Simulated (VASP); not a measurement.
# HgTe (Amm2) in VASP: notebook, part 2 of 2

VASP 6.6.1.

## (3) Single point, PBEsol (mode 7 (91.4 1/cm) frozen in, largest displacement +0.025 Å)

INCAR

```
PREC = Accurate ; ENCUT = 520
EDIFF = 1E-6 ; ISMEAR = 0
SIGMA = 0.15 ; LREAL = False
LASPH = True ; NELM = 80
ALGO = Normal ; ISIF = 2
LWAVE = False ; LCHARG = True
GGA = PS ; LELF = True
LVHAR = True ; NBANDS = 26
```

KPOINTS

```
regular mesh
0
Gamma
  12 12 8
```

POSCAR

```
HgTe
1.0
    2.9995453784     -3.0001352822      0.0000000000
    2.9995453784      3.0001352822      0.0000000000
    0.0000000000      0.0000000000      6.0086701413
Hg Te
2 2
Direct
    0.2524686033      0.7475313967      0.7500000000
    0.7528321335      0.2471678665      0.2500000000
    0.7457002287      0.2542997713      0.7500000000
    0.2459668137      0.7540331863      0.2500000000
```

Potentials or basis: VASP PAW PBE potentials, release 64 (Hg, Te).

The run is started by

```sh
$ cat potpaw_PBE.64/Hg/POTCAR potpaw_PBE.64/Te/POTCAR > POTCAR
$ mpirun -np 1 vasp_std > vasp.out
```

OUTCAR:

```text
PREC = Accurate
   ENCUT = 520
   EDIFF = 1E-6
   ISMEAR = 0
   LREAL = False
   LASPH = True
   NELM = 80
   ISIF = 2
   GGA = PS

 ion  position               nearest neighbor table
   1  0.252  0.748  0.750-   3 2.96   3 3.00   3 3.00   4 3.00   4 3.00   3 3.04
   2  0.753  0.247  0.250-   4 2.96   4 3.00   4 3.00   3 3.00   3 3.00   4 3.04
   3  0.746  0.254  0.750-   1 2.96   1 3.00   1 3.00   2 3.00   2 3.00   1 3.04
   4  0.246  0.754  0.250-   2 2.96   2 3.00   2 3.00   1 3.00   1 3.00   2 3.04

  LATTYP: Found a base centered orthorhombic cell.
 ALAT       =     5.9990907568
 B/A-ratio  =     1.0001966644
 C/A-ratio  =     1.0015968061

  Lattice vectors:

 A1 = (   2.9995453784,  -3.0001352822,   0.0000000000)
 A2 = (   2.9995453784,   3.0001352822,   0.0000000000)
 A3 = (   0.0000000000,   0.0000000000,   6.0086701413)

Analysis of symmetry for initial positions (statically):
=====================================================================
 Subroutine PRICEL returns:
 Original cell was already a primitive cell.

 Routine SETGRP: Setting up the symmetry group for a
 base centered orthorhombic supercell.

 Subroutine GETGRP returns: Found  4 space group operations
 (whereof  2 operations were pure point group operations)
 out of a pool of  8 trial point group operations.

The static configuration has the point symmetry C_1h.
 The point group associated with its full space group is C_2v.

Analysis of symmetry for dynamics (positions and initial velocities):
=====================================================================
 Subroutine PRICEL returns:
 Original cell was already a primitive cell.

 Routine SETGRP: Setting up the symmetry group for a
 base centered orthorhombic supercell.

 Subroutine GETGRP returns: Found  4 space group operations
 (whereof  2 operations were pure point group operations)
 out of a pool of  8 trial point group operations.

The dynamic configuration has the point symmetry C_1h.
 The point group associated with its full space group is C_2v.

 Subroutine INISYM returns: Found  4 space group operations
 (whereof  2 operations are pure point group operations),
 and found     1 'primitive' translations

----------------------------------------------------------------------------------------

                                     Primitive cell

  volume of cell :     108.1445

  direct lattice vectors                    reciprocal lattice vectors
     2.999545378 -3.000135282  0.000000000     0.166691927 -0.166659151  0.000000000
     2.999545378  3.000135282  0.000000000     0.166691927  0.166659151  0.000000000
     0.000000000  0.000000000  6.008670141     0.000000000  0.000000000  0.166426177

  length of vectors
     4.242414901  4.242414901  6.008670141     0.235714809  0.235714809  0.166426177

  position of ions in fractional coordinates (direct lattice)
     0.252468603  0.747531397  0.750000000
     0.752832134  0.247167866  0.250000000
     0.745700229  0.254299771  0.750000000
     0.245966814  0.754033186  0.250000000

  ion indices of the primitive-cell ions
   primitive index   ion index
                 1           1
                 2           2
                 3           3
                 4           4

[... 24 lines left out ...]
 Found    215 irreducible k-points:

 Following reciprocal coordinates:
            Coordinates               Weight
  0.000000  0.000000  0.000000      1.000000
  0.083333 -0.000000  0.000000      4.000000
  0.166667  0.000000  0.000000      4.000000
  0.250000  0.000000  0.000000      4.000000
  0.333333 -0.000000  0.000000      4.000000
  0.416667  0.000000  0.000000      4.000000
[... 16 lines left out ...]
  0.500000  0.166667  0.000000      4.000000
 -0.416667  0.166667  0.000000      4.000000
 [... further k-points ...]
   k-points           NKPTS =    215   k-points in BZ     NKDIM =    215   number of bands    NBANDS=     26
   number of dos      NEDOS =    301   number of ions     NIONS =      4
   total plane-waves  NPLWV =  49152
   dimension x,y,z NGX =    32 NGY =   32 NGZ =   48
   dimension x,y,z NGXF=    64 NGYF=   64 NGZF=   96
   ions per type =               2   2
   NGX,Y,Z   is equivalent  to a cutoff of  12.54, 12.54, 13.28 a.u.
   NGXF,Y,Z  is equivalent  to a cutoff of  25.08, 25.08, 26.56 a.u.
 SYSTEM =  unknown system
   PREC   = accura    normal or accurate (medium, high low for compatibility)
   ISTART =      0    job   : 0-new  1-cont  2-samecut
   ICHARG =      2    charge: 1-file 2-atom 10-const
   ISPIN  =      1    spin polarized calculation?
   LNONCOLLINEAR =      F non collinear calculations
   LSORBIT =      F    spin-orbit coupling
   LASPH  =      T    aspherical Exc in radial PAW
   ENCUT  =  520.0 eV  38.22 Ry    6.18 a.u.   7.89  7.89 11.17*2*pi/ulx,y,z
   NELM   =     80;   NELMIN=  2; NELMDL= -5     # of ELM steps
   EDIFF  = 0.1E-05   stopping-criterion for ELM
   LREAL  =      F    real-space projection
   EDIFFG = 0.1E-04   stopping-criterion for IOM
   NSW    =      0    number of steps for IOM
   IBRION =     -1    ionic relax: 0-MD 1-quasi-New 2-CG
   NFREE  =      0    steps in history (QN), initial steepest desc. (CG)
   ISIF   =      2    stress and relaxation
   ISYM   =      2    0-nonsym 1-usesym 2-fastsym
   POTIM  = 0.5000    time-step for ionic-motion
   TEBEG  =    0.0;   TEEND  =   0.0 temperature during run
   PSTRESS=    0.0 pullay stress
   NELECT =      36.0000    total number of electrons
   NUPDOWN=      -1.0000    fix difference up-down
   EMIN   =  10.00;   EMAX   =-10.00  energy-range for DOS
   EFERMI =   0.00;   METHOD = LEGACY
   ISMEAR =     0;   SIGMA  =   0.15  broadening in eV -4-tet -1-fermi 0-gaus
   EFERMI_NEDOS =   21; number of points for ismear=-14 and -15
   IALGO  =     38    algorithm
   IMIX   =      4    mixing-type and parameters
     AMIX     =   0.40;   BMIX     =  1.00
     AMIX_MAG =   1.60;   BMIX_MAG =  1.00
  volume/ion in A,a.u.               =      27.04       182.45
  Fermi-wavevector in a.u.,A,eV,Ry     =   1.134595  2.144073 17.514853  1.287305
  Thomas-Fermi vector in A             =   2.271299
   LORBIT       =      0    0 simple, 1 ext, 2 COOP (PROOUT), +10 PAW based schemes
   GGA     = PS    functional components
   LHFCALC =     F    Hartree Fock is set to
   AEXX    =    0.0000 exact exchange contribution
   IVDW    =     0    specifies the selected vdW correction
   LEPSILON=     F    determine dielectric tensor
   LRPA    =     F    only Hartree local field effects (RPA)
 non-spin polarized calculation
 Gauss-broadening in eV      SIGMA  =   0.15
  energy-cutoff  :      520.00
  volume of cell :      108.14
 maximum number of plane-waves:      2950
   NGX = 15   NGY = 15   NGZ = 23

 number of electron      36.0000003 magnetization

 Free energy of the ion-electron system (eV)
  ---------------------------------------------------
  ext. energy  EPLUGINS =         0.00000000
  ---------------------------------------------------
  free energy    TOTEN  =        -8.41249534 eV

  energy without entropy =       -8.38475726  energy(sigma->0) =       -8.39862630

 E-fermi :   4.7697     XC(G=0): -10.2736

 val. band max:        4.7544176792   @ k =   0.1667   0.1667   0.2500
 cond. band min:       4.7876329144   @ k =   0.0833   0.0833   0.3750
 fundamental gap:      0.0332152352
 Fermi energy:         4.7697016548

 k-point     1 :       0.0000    0.0000    0.0000
  band No.  band energies     occupation
      1      -7.6252      2.00000
      2      -6.4767      2.00000
      3      -2.1815      2.00000
      4      -2.0823      2.00000
      5      -2.0776      2.00000
      6      -2.0182      2.00000
[... 685 lines left out ...]
     25      11.5882      0.00000
     26      12.1821      0.00000

 [... further k-points ...]

------------------------ aborting loop because EDIFF is reached ----------------------------------------

  FORCE on cell =-STRESS in cart. coord.  units (eV):
  Direction    XX          YY          ZZ          XY          YZ          ZX
  --------------------------------------------------------------------------------------
  -------------------------------------------------------------------------------------
  Total        0.2079582      0.2820299      0.1449083      0.0000000      0.0000000      0.0000000
  in kB        3.0809306      4.1783135      2.1468381      0.0000000      0.0000000      0.0000000
  external PRESSURE =       3.1353608 kB  Pullay stress =       0.0000000 kB

 VOLUME and BASIS-vectors are now :
 -----------------------------------------------------------------------------
  energy-cutoff  :      520.00
  volume of cell :      108.14
      direct lattice vectors                 reciprocal lattice vectors
     2.999545378 -3.000135282  0.000000000     0.166691927 -0.166659151  0.000000000
     2.999545378  3.000135282  0.000000000     0.166691927  0.166659151  0.000000000
     0.000000000  0.000000000  6.008670141     0.000000000  0.000000000  0.166426177

 POSITION                                       TOTAL-FORCE (eV/Angst)
 -----------------------------------------------------------------------------------
      2.99955      1.48526      4.50650         0.000000      0.101679      0.000000
      2.99955     -1.51706      1.50217         0.000000      0.102935      0.000000
      2.99955     -1.47427      4.50650         0.000000     -0.102490      0.000000
      2.99955      1.52427      1.50217         0.000000     -0.102124      0.000000
 -----------------------------------------------------------------------------------
    total drift:                               -0.000000      0.000088      0.000000

  FREE ENERGIE OF THE ION-ELECTRON SYSTEM (eV)
  ---------------------------------------------------
  free  energy   TOTEN  =        -8.4124953449 eV

  energy  without entropy=       -8.3847572620  energy(sigma->0) =       -8.39862630
```

stdout:

```text
POSCAR found type information on POSCAR HgTe
 POSCAR found :  2 types and       4 ions
 scaLAPACK will be used
 -----------------------------------------------------------------------------
|                                                                             |
|                                                                             |
|     You enforced a specific xc type in the INCAR file but a different       |
|     I HOPE YOU KNOW WHAT YOU ARE DOING!                                     |
|                                                                             |
 -----------------------------------------------------------------------------

 LDA part: xc-table for (Slater+PW92), standard interpolation
 POSCAR, INCAR and KPOINTS ok, starting setup
 FFT: planning ... GRIDC
 FFT: planning ... GRID_SOFT
 FFT: planning ... GRID
 WAVECAR not read
 entering main loop
```

Wall time 10 min (1 thread of Intel Xeon 8259CL, shared host); peak memory 0.61 GiB.

Results:

```
Free energy            : -8.4125 eV
Pressure               : 0.3 GPa
Largest force          : 0.103 eV/Å
Band gap on the k mesh : zero (band 18 reaches 5.12 eV, above the bottom of band 19 at 2.32 eV)
```

Forces in eV/Å, atoms in the order of the input:
```
Hg   0.000  0.102  0.000
Hg   0.000  0.103  0.000
Te   0.000 -0.102  0.000
Te   0.000 -0.102  0.000
```

Caveat: the cell differs from its parent crystal (mode 7 (91.4 1/cm) frozen in, largest displacement +0.025 Å); the PAW data sets were made with another functional, which shifts forces and pressure a little; spin-orbit coupling is left out, which moves the levels of the heavy elements.
